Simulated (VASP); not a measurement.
# KBr (Fm-3m) in VASP: further runs

KBr is run at these levels: PBEsol; tasks: elastic constants.

Program: VASP 6.6.1. These are calculated values, not measurements. Logs are shortened: lines on timing, memory, paths and dates and some standing lists are left out, and cuts for length are marked.

**1. The cell of the first run**

The structure is cubic, space group Fm-3m (No. 225). Conventional cell: a = 6.428 Å, b = 6.428 Å, c = 6.428 Å, α = 90.00°, β = 90.00°, γ = 90.00°. K (site symmetry m-3m) has 6 Br at 3.21 Å within 4.2 Å. Br (site symmetry m-3m) has 6 K at 3.21 Å within 4.2 Å.

**2. Elastic constants, PBEsol**

The input, INCAR:

```
ALGO = Normal
EDIFF = 1E-8
ENCUT = 600
GGA = PS
IBRION = 6
ISIF = 3
ISMEAR = 0
LASPH = True
LCHARG = False
LREAL = False
LWAVE = False
NELM = 100
NFREE = 2
NSW = 1
POTIM = 0.015
PREC = Accurate
SIGMA = 0.01
```

The input, KPOINTS:

```
k-points
0
Gamma
  6 6 6
```

The input, POSCAR:

```
KBr
1.0
    0.0000000000      3.2138848259      3.2138848259
    3.2138848259      0.0000000000      3.2138848259
    3.2138848259      3.2138848259      0.0000000000
K Br
1 1
Direct
    0.0000000000      0.0000000000      0.0000000000
    0.5000000000      0.5000000000      0.5000000000
```

Potentials or basis: VASP PAW PBE potentials, release 64 (K_sv, Br).

Run with:

```bash
> cat potpaw_PBE.64/K_sv/POTCAR potpaw_PBE.64/Br/POTCAR > POTCAR
> mpirun -np 1 vasp_std > vasp.out
```

OUTCAR:

```text
EDIFF = 1E-8
   ENCUT = 600
   GGA = PS
   IBRION = 6
   ISIF = 3
   ISMEAR = 0
   LASPH = True
   LREAL = False
   NELM = 100
   NFREE = 2
   NSW = 1
   POTIM = 0.015
   PREC = Accurate

 ion  position               nearest neighbor table
   1  0.000  0.000  0.000-   2 3.21   2 3.21   2 3.21   2 3.21   2 3.21   2 3.21
   2  0.500  0.500  0.500-   1 3.21   1 3.21   1 3.21   1 3.21   1 3.21   1 3.21

  LATTYP: Found a face centered cubic cell.
 ALAT       =     6.4277696518

  Lattice vectors:

 A1 = (   0.0000000000,   3.2138848259,   3.2138848259)
 A2 = (   3.2138848259,   0.0000000000,   3.2138848259)
 A3 = (   3.2138848259,   3.2138848259,   0.0000000000)

Analysis of symmetry for initial positions (statically):
=====================================================================
 Subroutine PRICEL returns:
 Original cell was already a primitive cell.

 Routine SETGRP: Setting up the symmetry group for a
 face centered cubic supercell.

 Subroutine GETGRP returns: Found 48 space group operations
 (whereof 48 operations were pure point group operations)
 out of a pool of 48 trial point group operations.

The static configuration has the point symmetry O_h .

Analysis of symmetry for dynamics (positions and initial velocities):
=====================================================================
 Subroutine PRICEL returns:
 Original cell was already a primitive cell.

 Routine SETGRP: Setting up the symmetry group for a
 face centered cubic supercell.

 Subroutine GETGRP returns: Found 48 space group operations
 (whereof 48 operations were pure point group operations)
 out of a pool of 48 trial point group operations.

The dynamic configuration has the point symmetry O_h .

 Subroutine INISYM returns: Found 48 space group operations
 (whereof 48 operations are pure point group operations),
 and found     1 'primitive' translations

----------------------------------------------------------------------------------------

                                     Primitive cell

  volume of cell :      66.3928

  direct lattice vectors                    reciprocal lattice vectors
     0.000000000  3.213884826  3.213884826    -0.155574959  0.155574959  0.155574959
     3.213884826  0.000000000  3.213884826     0.155574959 -0.155574959  0.155574959
     3.213884826  3.213884826  0.000000000     0.155574959  0.155574959 -0.155574959

  length of vectors
     4.545119509  4.545119509  4.545119509     0.269463733  0.269463733  0.269463733

  position of ions in fractional coordinates (direct lattice)
     0.000000000  0.000000000  0.000000000
     0.500000000  0.500000000  0.500000000

  ion indices of the primitive-cell ions
   primitive index   ion index
                 1           1
                 2           2

----------------------------------------------------------------------------------------

 KPOINTS: k-points

Automatic generation of k-mesh.
 Grid dimensions read from file:
 generate k-points for:    6    6    6

 Generating k-lattice:

  Cartesian coordinates                     Fractional coordinates (reciprocal lattice)
    -0.025929160  0.025929160  0.025929160     0.166666667  0.000000000  0.000000000
     0.025929160 -0.025929160  0.025929160     0.000000000  0.166666667  0.000000000
[... 97 lines left out ...]

  energy without entropy =       -6.44664394  energy(sigma->0) =       -6.44664394

------------------------ aborting loop because EDIFF is reached ----------------------------------------

  FORCE on cell =-STRESS in cart. coord.  units (eV):
  Direction    XX          YY          ZZ          XY          YZ          ZX
  --------------------------------------------------------------------------------------
  -------------------------------------------------------------------------------------
  Total        0.4487090      0.4487090      0.4487090      0.0000000      0.0000000      0.0000000
  in kB       10.8281546     10.8281546     10.8281546      0.0000000      0.0000000      0.0000000
  external PRESSURE =      10.8281546 kB  Pullay stress =       0.0000000 kB
[... 89 lines left out ...]
  FREE ENERGIE OF THE ION-ELECTRON SYSTEM (eV)
  ---------------------------------------------------
  free  energy   TOTEN  =        -6.4374259433 eV

  energy  without entropy=       -6.4374259433  energy(sigma->0) =       -6.43742594

[... ionic steps 4 to 14 ...]

--------------------------------------- Ionic step       15  -------------------------------------------

 number of electron      16.0000002 magnetization

------------------------ aborting loop because EDIFF is reached ----------------------------------------
[... 67 lines left out ...]
--------------------------------------- Ionic step       17  -------------------------------------------

 number of electron      16.0000001 magnetization

 Free energy of the ion-electron system (eV)
  ---------------------------------------------------
  ext. energy  EPLUGINS =         0.00000000
  ---------------------------------------------------
  free energy    TOTEN  =        -6.44646251 eV

  energy without entropy =       -6.44646251  energy(sigma->0) =       -6.44646251

 E-fermi :  -1.3375     XC(G=0):  -7.8832

 val. band max:       -1.4959916199   @ k =   0.0000   0.0000   0.0000
 cond. band min:       2.9860718069   @ k =   0.0000   0.0000   0.0000
 fundamental gap:      4.4820634268
 Fermi energy:        -1.3374741494

 k-point     1 :       0.0000    0.0000    0.0000
  band No.  band energies     occupation
      1     -28.9488      2.00000
      2     -13.9095      2.00000
      3     -12.4996      2.00000
      4     -12.4996      2.00000
      5     -12.4996      2.00000
      6      -1.4960      2.00000
      7      -1.4960      2.00000
      8      -1.4960      2.00000
      9       2.9861      0.00000
     10       6.0242      0.00000
     11       6.0243      0.00000
     12       6.0243      0.00000
[... 331 lines left out ...]
 k-point    24 :       0.0000   -0.3333    0.3333
  band No.  band energies     occupation
      1     -28.9377      2.00000
      2     -13.9505      2.00000
      3     -12.5931      2.00000
      4     -12.5246      2.00000
      5     -12.3653      2.00000
      6      -2.4276      2.00000
      7      -2.1934      2.00000
      8      -1.9096      2.00000
      9       5.4184      0.00000
     10       6.6104      0.00000
     11       7.2791      0.00000
     12       7.8718      0.00000

 [... further k-points ...]
[... 5 lines left out ...]
  --------------------------------------------------------------------------------------
  -------------------------------------------------------------------------------------
  Total        0.4510724      0.4484363      0.4484363     -0.0000000     -0.0000000      0.0000000
  in kB       10.8851880     10.8215746     10.8215746     -0.0000000     -0.0000000      0.0000000
  external PRESSURE =      10.8427791 kB  Pullay stress =       0.0000000 kB
[... 17 lines left out ...]
  FREE ENERGIE OF THE ION-ELECTRON SYSTEM (eV)
  ---------------------------------------------------
  free  energy   TOTEN  =        -6.4464625079 eV

  energy  without entropy=       -6.4464625079  energy(sigma->0) =       -6.44646251

 INTERNAL STRAIN TENSORS FROM STRAINED CELLS
 ============================================

 INTERNAL STRAIN TENSOR FOR ION    1 for displacements in x,y,z  (eV/Angst):
          X           Y           Z          XY          YZ          ZX
  --------------------------------------------------------------------------------
  x    -0.00000    -0.00000     0.00000    -0.00000    -0.00000     0.00000
  y     0.00000     0.00000    -0.00000    -0.00000    -0.00000     0.00000
  z     0.00000     0.00000    -0.00000    -0.00000     0.00000    -0.00000

 INTERNAL STRAIN TENSORS FROM DISPLACED ATOMS
 ============================================

 INTERNAL STRAIN TENSOR FOR ION    1 for displacements in x,y,z  (eV/Angst):
          X           Y           Z          XY          YZ          ZX
  --------------------------------------------------------------------------------
  x     0.00000     0.00000     0.00000     0.00000     0.00000     0.00000
  y     0.00000     0.00000     0.00000     0.00000     0.00000     0.00000
  z     0.00000     0.00000     0.00000     0.00000     0.00000     0.00000

 INTERNAL STRAIN TENSOR FOR ION    2 for displacements in x,y,z  (eV/Angst):
          X           Y           Z          XY          YZ          ZX
  --------------------------------------------------------------------------------
  x     0.00000     0.00000     0.00000     0.00000     0.00000     0.00000
  y     0.00000     0.00000     0.00000     0.00000     0.00000     0.00000
  z     0.00000     0.00000     0.00000     0.00000     0.00000     0.00000

 Eigenvectors and eigenvalues of the dynamical matrix
 ----------------------------------------------------

   1 f  =    3.860326 THz    24.255141 2PiTHz  128.766603 cm-1    15.965017 meV
             X         Y         Z           dx          dy          dz
      0.000000  0.000000  0.000000    -0.818975    0.000000    0.000000
      3.213885  3.213885  3.213885     0.573829    0.000000    0.000000
[... 21 lines left out ...]
   6 f/i=    0.003000 THz     0.018848 2PiTHz    0.100059 cm-1     0.012406 meV
             X         Y         Z           dx          dy          dz
      0.000000  0.000000  0.000000     0.000000   -0.294534   -0.492472
      3.213885  3.213885  3.213885     0.000000   -0.420363   -0.702862

--------------------------------------------------------------------------------------------------------

 ELASTIC MODULI CONTR FROM IONIC RELAXATION (kBar)
 Direction    XX          YY          ZZ          XY          YZ          ZX
 --------------------------------------------------------------------------------
 XX           0.0000      0.0000      0.0000      0.0000      0.0000      0.0000
 YY           0.0000      0.0000      0.0000      0.0000      0.0000      0.0000
 ZZ           0.0000      0.0000      0.0000      0.0000      0.0000      0.0000
 XY           0.0000      0.0000      0.0000      0.0000      0.0000      0.0000
 YZ           0.0000      0.0000      0.0000      0.0000      0.0000      0.0000
 ZX           0.0000      0.0000      0.0000      0.0000      0.0000      0.0000
 --------------------------------------------------------------------------------

 TOTAL ELASTIC MODULI (kBar)
 Direction    XX          YY          ZZ          XY          YZ          ZX
 --------------------------------------------------------------------------------
 XX         490.1964     49.0327     49.0327     -0.0000      0.0000     -0.0000
 YY          49.0327    490.1964     49.0327      0.0000     -0.0000     -0.0000
 ZZ          49.0327     49.0327    490.1964      0.0000      0.0000     -0.0000
 XY          -0.0000      0.0000      0.0000     45.3025     -0.0000      0.0000
 YZ           0.0000     -0.0000      0.0000     -0.0000     45.3025      0.0000
 ZX          -0.0000     -0.0000     -0.0000      0.0000      0.0000     45.3025
 --------------------------------------------------------------------------------
```

It took 4.2 min on 1 thread of Intel Xeon 6975P-C (Granite Rapids), shared host; peak memory 0.3 GiB.

Results:

* Elastic constants C11, C12, C44: 50, 6, 5 GPa
* Voigt bulk modulus: 21 GPa
* Highest phonon frequency at Γ, LO-TO splitting left out: 129 cm⁻¹

Phonon frequencies in cm⁻¹ (negative: imaginary):
```
              q point        frequencies
(0.000, 0.000, 0.000)  0 0 0 129 129 129
```

Elastic tensor in Voigt notation (GPa, in the Cartesian axes of the cell as first typed):
```
50  6  6  0  0  0
 6 50  6  0  0  0
 6  6 50  0  0  0
 0  0  0  5  0  0
 0  0  0  0  5  0
 0  0  0  0  0  5
```

Clamped-ion elastic tensor (GPa):
```
50  6  6  0  0  0
 6 50  6  0  0  0
 6  6 50  0  0  0
 0  0  0  5  0  0
 0  0  0  0  5  0
 0  0  0  0  0  5
```

Pressure term: the cell is under a pressure of 1.1 GPa, the mean of the first three numbers on the first "in kB" line of OUTCAR. VASP's IBRION = 6 tables leave the pressure out of the nine constants of the upper-left block (C11, C12, …, C33). This is a convention, and it matters only for a stressed cell: the moduli and the test of stability need the slopes of stress against strain, which include it. So 1.1 GPa was added to those nine, and the others, such as C44, are unchanged. That makes C11 50 GPa in place of 49, and the Voigt bulk modulus 21 GPa in place of 20. The table in the OUTCAR excerpt is as VASP printed it.

Caveat: the cell is under stress, which shifts elastic constants; the PAW data sets were made with another functional, which shifts forces and pressure a little.

**3. Elastic constants, PBEsol**

This run uses another cell than the first one, of 35.11 Å³/atom, 1.058 times its volume.

The input, INCAR:

```
SYSTEM = KBr
PREC     = Accurate       ! precision mode
ENCUT    = 600            ! plane-wave cutoff, eV
EDIFF    = 1E-8           ! SCF threshold, eV
ISMEAR   = 0              ! smearing method
SIGMA    = 0.01           ! smearing width, eV
LREAL    = .FALSE.        ! projectors in reciprocal space
LASPH    = .TRUE.         ! aspherical terms in the spheres
NELM     = 100            ! most SCF steps
ALGO     = Normal         ! electronic algorithm
ISIF     = 3              ! what is computed and relaxed
LWAVE    = .FALSE.        ! write WAVECAR
LCHARG   = .FALSE.        ! write CHGCAR
GGA      = PS             ! functional
IBRION   = 6              ! ionic algorithm
NFREE    = 2            
POTIM    = 0.015          ! step
NSW      = 1              ! ionic steps
```

The input, KPOINTS:

```
regular mesh
0
G
  6 6 6
  0 0 0
```

The input, POSCAR:

```
KBr
1.0
    0.0000000000      3.2745238013      3.2745238013
    3.2745238013      0.0000000000      3.2745238013
    3.2745238013      3.2745238013      0.0000000000
K Br
1 1
Direct
    0.0000000000      0.0000000000      0.0000000000
    0.5000000000      0.5000000000      0.5000000000
```

Potentials or basis: VASP PAW PBE potentials, release 64 (K_sv, Br).

Run with:

```bash
> cat potpaw_PBE.64/K_sv/POTCAR potpaw_PBE.64/Br/POTCAR > POTCAR
> mpirun -np 1 vasp_std > vasp.out
```

Wall time 7.8 min (1 thread of Intel Xeon 6975P-C (Granite Rapids), shared host); peak memory 0.33 GiB.

It converged, with:

```yaml
Elastic_constants_C11_C12_C44: 38, 5, 5 GPa
Voigt_bulk_modulus: 16 GPa
Highest_phonon_frequency_at_Γ_LO-TO_splitting_left_out: 113 cm⁻¹
```

Phonon frequencies in cm⁻¹ (negative: imaginary):
```
              q point        frequencies
(0.000, 0.000, 0.000)  0 0 0 113 113 113
```

Elastic tensor in Voigt notation (GPa, in the Cartesian axes of the cell as first typed):
```
38  5  5  0  0  0
 5 38  5  0  0  0
 5  5 38  0  0  0
 0  0  0  5  0  0
 0  0  0  0  5  0
 0  0  0  0  0  5
```

Clamped-ion elastic tensor (GPa):
```
38  5  5  0  0  0
 5 38  5  0  0  0
 5  5 38  0  0  0
 0  0  0  5  0  0
 0  0  0  0  5  0
 0  0  0  0  0  5
```

Caveat: the PAW data sets were made with another functional, which shifts forces and pressure a little.
